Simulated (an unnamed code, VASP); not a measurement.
Given: the input of a run of VASP 6.6.1 on FeO.

Contents of INCAR:

```
PREC = Accurate
ENCUT = 700
EDIFF = 1E-6
ISMEAR = -1
SIGMA = 0.05
LREAL = False
LASPH = True
NELM = 200
ALGO = Normal
ISIF = 2
LWAVE = False
LCHARG = False
ISPIN = 2
MAGMOM = 3 0
LORBIT = 11
LMAXMIX = 4
GGA = PE
NBANDS = 22
GGA_COMPAT = False
```

File KPOINTS:

```
Automatic mesh
0
Gamma
  11 11 11
```

Contents of POSCAR:

```
FeO
1.0
    0.0000000000      2.1262695598      2.1262695598
    2.1262695598      0.0000000000      2.1262695598
    2.1262695598      2.1262695598      0.0000000000
Fe O
1 1
Direct
    0.0000000000      0.0000000000      0.0000000000
    0.5000000000      0.5000000000      0.5000000000
```

Potentials or basis: VASP PAW PBE potentials, release 64 (Fe_sv, O).

Launch:

```bash
$ cat potpaw_PBE.64/Fe_sv/POTCAR potpaw_PBE.64/O/POTCAR > POTCAR
$ mpirun -np 1 vasp_std > vasp.out
```

Problem. Translate it to the unnamed code. Potentials there: SSSP efficiency PAW.

Solution. As run (the cutoff follows the program's own potentials):

File input.yaml:

```yaml
crystal:
  lattice:
    - [0.0, 2.1262695598, 2.1262695598]
    - [2.1262695598, 0.0, 2.1262695598]
    - [2.1262695598, 2.1262695598, 0.0]
  atoms:
    - { symbol: Fe, position: [0.0, 0.0, 0.0], spin: 3.0 }
    - { symbol: O, position: [0.5, 0.5, 0.5] }
hamiltonian:
  xc: pbe
  pseudopotentials: { kind: paw, accuracy: standard }
magnetization:
  spin_polarized: true
kpoints:
  mp_grid: { grid: [11, 11, 11] }
scf:
  occupations: { method: fermi_dirac, width: 0.05 }
output:
  forces: true
  stress: true
  eigenvalues: true
```

Potentials or basis: SSSP efficiency PAW.

Command:

```bash
$ dft run input.yaml --threads 2 --pin off --max-ram 5632MiB --backend cpu --events-out ev --progress --plain --runs-dir out
```

Both were run:

|  | VASP | unnamed code | unnamed code less VASP |
| --- | --- | --- | --- |
| gap on the k mesh at the Fermi level (eV) | none | none | - |
| pressure (GPa) | 6.8 | 8.7 | +1.90 |
| net moment per atom (μB) | 2.00 | 2.00 | 0.000 |
| size of the moment on the site where the two differ most (μB) | 3.48 | 3.43 | -0.042 |

Site moments also hang on the region over which each program counts them. A gap of «none» marks a metal or a gap that the smearing closes.

Run times:

- unnamed code: 7.2 s of wall time on 2 threads of an Intel Xeon Platinum 8259CL (Skylake/Cascade Lake), started by `dft run input.yaml --threads 2 --pin off --max-ram 5632MiB --backend cpu --events-out ev --progress --plain --runs-dir out`.

Each time is that of a single run on a shared host, so it is rough. A time includes anything else that the run computed. The unnamed code was a development build. These times show the scale of the cost.
